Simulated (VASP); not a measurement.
# CdSe (P6_3mc) in VASP: further runs

The runs below take CdSe through relaxation of cell and atoms, relaxation of shape and atoms at fixed volume, with PBE.

All numbers are computed with VASP 6.6.1; they aren't measurements. Logs are shortened: lines on timing, memory, paths and dates and some standing lists are left out, and cuts for length are marked.

## 1. The cell of the first run

The structure is hexagonal, space group P6_3mc (No. 186). Conventional cell: a = 4.313 Å, b = 4.313 Å, c = 7.039 Å, α = 90.00°, β = 90.00°, γ = 120.00°. Cd (site symmetry 3m) has 4 Se at 2.64 Å within 3.5 Å. Se (site symmetry 3m) has 4 Cd at 2.64 Å within 3.5 Å.

## 2. Relaxation of cell and atoms, PBE

INCAR

```
SYSTEM = CdSe
PREC = Accurate
ENCUT = 600
EDIFF = 1E-6
ISMEAR = 0
SIGMA = 0.05
LREAL = .FALSE.
LASPH = .TRUE.
NELM = 80
ALGO = Normal
ISIF = 3
LWAVE = .FALSE.
LCHARG = .FALSE.
GGA = PE
IBRION = 2
NSW = 80
EDIFFG = -0.01
```

KPOINTS

```
regular mesh
0
G
  10 10 6
  0 0 0
```

POSCAR

```
CdSe
1.0
    4.3127807497      0.0000000000      0.0000000000
   -2.1563903749      3.7349776902      0.0000000000
    0.0000000000      0.0000000000      7.0385064835
Cd Se
2 2
Direct
    0.6666666667      0.3333333333      0.0000000000
    0.3333333333      0.6666666667      0.5000000000
    0.6666666667      0.3333333333      0.3750000000
    0.3333333333      0.6666666667      0.8750000000
```

Potentials or basis: VASP PAW PBE potentials, release 64 (Cd, Se).

Started as:

```
$ cat potpaw_PBE.64/Cd/POTCAR potpaw_PBE.64/Se/POTCAR > POTCAR
$ mpirun -np 1 vasp_std > vasp.out
```

OUTCAR:

```text
SYSTEM = CdSe
   PREC = Accurate
   ENCUT = 600
   EDIFF = 1E-6
   ISMEAR = 0
   LREAL = .FALSE.
   LASPH = .TRUE.
   NELM = 80
   ISIF = 3
   GGA = PE
   IBRION = 2
   NSW = 80
   EDIFFG = -0.01

 ion  position               nearest neighbor table
   1  0.667  0.333  0.000-   3 2.64   4 2.64   4 2.64   4 2.64
   2  0.333  0.667  0.500-   4 2.64   3 2.64   3 2.64   3 2.64
   3  0.667  0.333  0.375-   1 2.64   2 2.64   2 2.64   2 2.64
   4  0.333  0.667  0.875-   2 2.64   1 2.64   1 2.64   1 2.64

  LATTYP: Found a hexagonal cell.
 ALAT       =     4.3127807497
 C/A-ratio  =     1.6320111993

  Lattice vectors:

 A1 = (   4.3127807497,   0.0000000000,   0.0000000000)
 A2 = (  -2.1563903749,   3.7349776902,   0.0000000000)
 A3 = (   0.0000000000,   0.0000000000,   7.0385064835)

Analysis of symmetry for initial positions (statically):
=====================================================================
 Subroutine PRICEL returns:
 Original cell was already a primitive cell.

 Routine SETGRP: Setting up the symmetry group for a
 hexagonal supercell.

 Subroutine GETGRP returns: Found 12 space group operations
 (whereof  6 operations were pure point group operations)
 out of a pool of 24 trial point group operations.

The static configuration has the point symmetry C_3v.
 The point group associated with its full space group is C_6v.

Analysis of symmetry for dynamics (positions and initial velocities):
=====================================================================
 Subroutine PRICEL returns:
 Original cell was already a primitive cell.

 Routine SETGRP: Setting up the symmetry group for a
 hexagonal supercell.

 Subroutine GETGRP returns: Found 12 space group operations
 (whereof  6 operations were pure point group operations)
 out of a pool of 24 trial point group operations.

The dynamic configuration has the point symmetry C_3v.
 The point group associated with its full space group is C_6v.

 Subroutine INISYM returns: Found 12 space group operations
 (whereof  6 operations are pure point group operations),
 and found     1 'primitive' translations

----------------------------------------------------------------------------------------

                                     Primitive cell

  volume of cell :     113.3772

  direct lattice vectors                    reciprocal lattice vectors
     4.312780750  0.000000000  0.000000000     0.231868963  0.133869608  0.000000000
    -2.156390375  3.734977690  0.000000000     0.000000000  0.267739216  0.000000000
     0.000000000  0.000000000  7.038506483     0.000000000  0.000000000  0.142075595

  length of vectors
     4.312780750  4.312780750  7.038506483     0.267739216  0.267739216  0.142075595

  position of ions in fractional coordinates (direct lattice)
     0.666666667  0.333333333  0.000000000
     0.333333333  0.666666667  0.500000000
     0.666666667  0.333333333  0.375000000
     0.333333333  0.666666667  0.875000000

  ion indices of the primitive-cell ions
   primitive index   ion index
                 1           1
                 2           2
                 3           3
                 4           4

----------------------------------------------------------------------------------------

 KPOINTS: regular mesh

Automatic generation of k-mesh.
 Grid dimensions read from file:
 generate k-points for:   10   10    6

 Generating k-lattice:

  Cartesian coordinates                     Fractional coordinates (reciprocal lattice)
     0.023186896  0.013386961  0.000000000     0.100000000  0.000000000  0.000000000
     0.000000000  0.026773922  0.000000000     0.000000000  0.100000000  0.000000000
     0.000000000  0.000000000  0.023679266     0.000000000  0.000000000  0.166666667

  Length of vectors
     0.026773922  0.026773922  0.023679266

  Shift w.r.t. Gamma in fractional coordinates (k-lattice)
     0.000000000  0.000000000  0.000000000

 Subroutine IBZKPT returns following result:
 ===========================================

 Found     56 irreducible k-points:

 Following reciprocal coordinates:
            Coordinates               Weight
  0.000000  0.000000  0.000000      1.000000
  0.100000  0.000000  0.000000      6.000000
  0.200000  0.000000  0.000000      6.000000
  0.300000  0.000000  0.000000      6.000000
  0.400000  0.000000  0.000000      6.000000
  0.500000  0.000000  0.000000      3.000000
[... 16 lines left out ...]
  0.300000  0.100000  0.166667     24.000000
  0.400000  0.100000  0.166667     24.000000
 [... further k-points ...]
   k-points           NKPTS =     56   k-points in BZ     NKDIM =     56   number of bands    NBANDS=     22
   number of dos      NEDOS =    301   number of ions     NIONS =      4
   total plane-waves  NPLWV =  72576
   dimension x,y,z NGX =    36 NGY =   36 NGZ =   56
   dimension x,y,z NGXF=    72 NGYF=   72 NGZF=  112
   ions per type =               2   2
   NGX,Y,Z   is equivalent  to a cutoff of  13.88, 13.88, 13.23 a.u.
   NGXF,Y,Z  is equivalent  to a cutoff of  27.75, 27.75, 26.45 a.u.
 SYSTEM =  CdSe
   PREC   = accura    normal or accurate (medium, high low for compatibility)
   ISTART =      0    job   : 0-new  1-cont  2-samecut
   ICHARG =      2    charge: 1-file 2-atom 10-const
   ISPIN  =      1    spin polarized calculation?
   LNONCOLLINEAR =      F non collinear calculations
   LSORBIT =      F    spin-orbit coupling
   LASPH  =      T    aspherical Exc in radial PAW
   ENCUT  =  600.0 eV  44.10 Ry    6.64 a.u.   8.61  8.61 14.06*2*pi/ulx,y,z
   NELM   =     80;   NELMIN=  2; NELMDL= -5     # of ELM steps
   EDIFF  = 0.1E-05   stopping-criterion for ELM
   LREAL  =      F    real-space projection
   EDIFFG = -.1E-01   stopping-criterion for IOM
   NSW    =     80    number of steps for IOM
   IBRION =      2    ionic relax: 0-MD 1-quasi-New 2-CG
   NFREE  =      1    steps in history (QN), initial steepest desc. (CG)
   ISIF   =      3    stress and relaxation
   ISYM   =      2    0-nonsym 1-usesym 2-fastsym
   POTIM  = 0.5000    time-step for ionic-motion
   TEBEG  =    0.0;   TEEND  =   0.0 temperature during run
   PSTRESS=    0.0 pullay stress
   NELECT =      36.0000    total number of electrons
   NUPDOWN=      -1.0000    fix difference up-down
   EMIN   =  10.00;   EMAX   =-10.00  energy-range for DOS
   EFERMI =   0.00;   METHOD = LEGACY
   ISMEAR =     0;   SIGMA  =   0.05  broadening in eV -4-tet -1-fermi 0-gaus
   EFERMI_NEDOS =   21; number of points for ismear=-14 and -15
   IALGO  =     38    algorithm
   IMIX   =      4    mixing-type and parameters
     AMIX     =   0.40;   BMIX     =  1.00
     AMIX_MAG =   1.60;   BMIX_MAG =  1.00
  volume/ion in A,a.u.               =      28.34       191.28
  Fermi-wavevector in a.u.,A,eV,Ry     =   1.116864  2.110567 16.971711  1.247386
  Thomas-Fermi vector in A             =   2.253482
   LORBIT       =      0    0 simple, 1 ext, 2 COOP (PROOUT), +10 PAW based schemes
   GGA     = PE    functional components
   LHFCALC =     F    Hartree Fock is set to
   AEXX    =    0.0000 exact exchange contribution
   IVDW    =     0    specifies the selected vdW correction
   LEPSILON=     F    determine dielectric tensor
   LRPA    =     F    only Hartree local field effects (RPA)
 conjugate gradient relaxation of ions
 non-spin polarized calculation
 Gauss-broadening in eV      SIGMA  =   0.05
  energy-cutoff  :      600.00
  volume of cell :      113.38
 maximum number of plane-waves:      3811
 NGX is ok and might be reduce to    36

--------------------------------------- Ionic step        1  -------------------------------------------

 number of electron      35.9999992 magnetization

 Free energy of the ion-electron system (eV)
  ---------------------------------------------------
  ext. energy  EPLUGINS =         0.00000000
  ---------------------------------------------------
  free energy    TOTEN  =       -10.94397413 eV

  energy without entropy =      -10.94397413  energy(sigma->0) =      -10.94397413

------------------------ aborting loop because EDIFF is reached ----------------------------------------

  FORCE on cell =-STRESS in cart. coord.  units (eV):
  Direction    XX          YY          ZZ          XY          YZ          ZX
  --------------------------------------------------------------------------------------
  -------------------------------------------------------------------------------------
  Total        1.8559024      1.8559024      1.9983576     -0.0000000      0.0000000      0.0000000
  in kB       26.2264682     26.2264682     28.2395577     -0.0000000      0.0000000      0.0000000
  external PRESSURE =      26.8974980 kB  Pullay stress =       0.0000000 kB

 VOLUME and BASIS-vectors are now :
 -----------------------------------------------------------------------------
  energy-cutoff  :      600.00
  volume of cell :      113.38
      direct lattice vectors                 reciprocal lattice vectors
     4.312780750  0.000000000  0.000000000     0.231868963  0.133869608  0.000000000
    -2.156390375  3.734977690  0.000000000     0.000000000  0.267739216  0.000000000
     0.000000000  0.000000000  7.038506483     0.000000000  0.000000000  0.142075595
[... 39 lines left out ...]
 POSITION                                       TOTAL-FORCE (eV/Angst)
 -----------------------------------------------------------------------------------
      2.20466      1.27286      7.20707        -0.000000      0.000000     -0.004917
     -0.00000      2.54572      3.60300        -0.000000     -0.000000     -0.004917
      2.20466      1.27286      2.70413         0.000000      0.000000      0.004917
     -0.00000      2.54572      6.30820         0.000000      0.000000      0.004917
 -----------------------------------------------------------------------------------
    total drift:                               -0.000000     -0.000000      0.000541

  FREE ENERGIE OF THE ION-ELECTRON SYSTEM (eV)
  ---------------------------------------------------
  free  energy   TOTEN  =       -10.9901776495 eV

  energy  without entropy=      -10.9901776495  energy(sigma->0) =      -10.99017765

--------------------------------------- Ionic step        3  -------------------------------------------

 number of electron      36.0000007 magnetization

 Free energy of the ion-electron system (eV)
  ---------------------------------------------------
  ext. energy  EPLUGINS =         0.00000000
  ---------------------------------------------------
  free energy    TOTEN  =       -10.99373492 eV

  energy without entropy =      -10.99373492  energy(sigma->0) =      -10.99373492

 E-fermi :   0.7398     XC(G=0):  -8.6050

 val. band max:        0.4838882437   @ k =   0.0000   0.0000   0.0000
 cond. band min:       1.0118367018   @ k =   0.0000   0.0000   0.0000
 fundamental gap:      0.5279484581
 Fermi energy:         0.7398037438

 k-point     1 :       0.0000    0.0000    0.0000
  band No.  band energies     occupation
      1     -11.7955      2.00000
      2     -11.4705      2.00000
      3      -7.2640      2.00000
      4      -7.2567      2.00000
      5      -7.2567      2.00000
      6      -7.1995      2.00000
[... 14 lines left out ...]
     21       6.3382      0.00000
     22       6.3382      0.00000
[... 552 lines left out ...]
  band No.  band energies     occupation
      1     -11.4676      2.00000
      2     -11.3773      2.00000
      3      -7.1853      2.00000
      4      -7.1761      2.00000
      5      -7.0863      2.00000
      6      -7.0767      2.00000
[... 14 lines left out ...]
     21       5.4842      0.00000
     22       5.9414      0.00000

 [... further k-points ...]

------------------------ aborting loop because EDIFF is reached ----------------------------------------

  FORCE on cell =-STRESS in cart. coord.  units (eV):
  Direction    XX          YY          ZZ          XY          YZ          ZX
  --------------------------------------------------------------------------------------
  -------------------------------------------------------------------------------------
  Total       -0.0103553     -0.0103553     -0.0056832      0.0000000     -0.0000000      0.0000000
  in kB       -0.1387387     -0.1387387     -0.0761427      0.0000000     -0.0000000      0.0000000
  external PRESSURE =      -0.1178734 kB  Pullay stress =       0.0000000 kB

 VOLUME and BASIS-vectors are now :
 -----------------------------------------------------------------------------
  energy-cutoff  :      600.00
  volume of cell :      119.59
      direct lattice vectors                 reciprocal lattice vectors
     4.388171286 -0.000000000  0.000000000     0.227885362  0.131569675 -0.000000000
    -2.194085643  3.800267810  0.000000000     0.000000000  0.263139350 -0.000000000
     0.000000000  0.000000000  7.170988841     0.000000000  0.000000000  0.139450782

 POSITION                                       TOTAL-FORCE (eV/Angst)
 -----------------------------------------------------------------------------------
      2.19409      1.26676      7.17015        -0.000000      0.000000     -0.007797
     -0.00000      2.53351      3.58465        -0.000000      0.000000     -0.007797
      2.19409      1.26676      2.68996         0.000000     -0.000000      0.007797
     -0.00000      2.53351      6.27546         0.000000      0.000000      0.007797
 -----------------------------------------------------------------------------------
    total drift:                               -0.000000     -0.000000     -0.000448

  FREE ENERGIE OF THE ION-ELECTRON SYSTEM (eV)
  ---------------------------------------------------
  free  energy   TOTEN  =       -10.9937349244 eV

  energy  without entropy=      -10.9937349244  energy(sigma->0) =      -10.99373492

 reached required accuracy - stopping structural energy minimisation
```

Run time: 2.5 min. Hardware: 1 thread of Intel Xeon 6975P-C (Granite Rapids), shared host; peak memory 0.37 GiB.

What came out:

```yaml
Free_energy: -10.9937 eV
Relaxed_volume: 29.90 Å³/atom
Relaxed_cell: a = 4.388 Å, b = 4.388 Å, c = 7.171 Å, α = 90.00°, β = 90.00°, γ = 120.00°
Space_group_after_relaxing_to_0.1_Å: P6_3mc (No. 186)
Energy_gained_by_relaxing: 12.4 meV/atom
Ionic_steps: 3
Pressure_after_relaxing: 0.0 GPa
Largest_force_after_relaxing: 0.008 eV/Å
Band_gap_on_the_k_mesh: 0.53 eV
```

Forces on the atoms (eV/Å):
```
Cd   0.000  0.000 -0.008
Cd   0.000  0.000 -0.008
Se   0.000  0.000  0.008
Se   0.000  0.000  0.008
```

The path:
```csv
step,energy change (eV),largest force (eV/Å),pressure (GPa),volume (Å³)
1,0.0000,0.0217,2.69,113.38
2,-0.0462,0.0049,-0.63,121.37
3,-0.0498,0.0078,-0.01,119.59
```

Final structure:
```yaml
crystal:
  lattice:
    - [4.38817, 0.00000, 0.00000]
    - [-2.19409, 3.80027, 0.00000]
    - [0.00000, 0.00000, 7.17099]
  atoms:
    - { symbol: Cd, position: [0.66667, 0.33333, 0.99988] }
    - { symbol: Cd, position: [0.33333, 0.66667, 0.49988] }
    - { symbol: Se, position: [0.66667, 0.33333, 0.37512] }
    - { symbol: Se, position: [0.33333, 0.66667, 0.87512] }
```

Caveat: semilocal functionals underestimate gaps, and a narrow one can read as zero. PBE usually gives volumes a little too large and moduli too small.

(Part 1 of 2 ends here.)
